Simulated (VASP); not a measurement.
Here is a VASP 6.6.1 calculation.

File INCAR:

```
SYSTEM = PaS
ALGO = Fast ; EDIFF = 1E-6
ENCUT = 520 ; GGA = PE
ISIF = 2 ; ISMEAR = 0
ISPIN = 2 ; LASPH = .True.
LCHARG = .False. ; LMAXMIX = 6
LORBIT = 11 ; LREAL = .False.
LWAVE = .False. ; MAGMOM = 2 0
NBANDS = 20 ; NELM = 150
PREC = Accurate ; SIGMA = 0.05
```

KPOINTS

```
k-points
0
Gamma
  6 6 6
  0 0 0
```

POSCAR

```
PaS
1.0
    0.0000000000      3.1272486003      3.1272486003
    3.1272486003      0.0000000000      3.1272486003
    3.1272486003      3.1272486003      0.0000000000
Pa S
1 1
Direct
    0.0000000000      0.0000000000      0.0000000000
    0.2500000000      0.2500000000      0.2500000000
```

Potentials or basis: VASP PAW PBE potentials, release 64 (Pa, S).

The run is started by

```sh
$ cat potpaw_PBE.64/Pa/POTCAR potpaw_PBE.64/S/POTCAR > POTCAR
$ mpirun -np 1 vasp_std > vasp.out
```

(1) What does it give for the site moments?

(2) What does it give for the pressure?

Results:

(1) Pa +1.51; S -0.03 μB.

(2) -2.6 GPa.

Timing: the PBE single point behind this (2 atoms in its input) took 71 s of wall time on one MPI rank of Intel Xeon Platinum 8488C (Sapphire Rapids). The host was shared with other jobs.
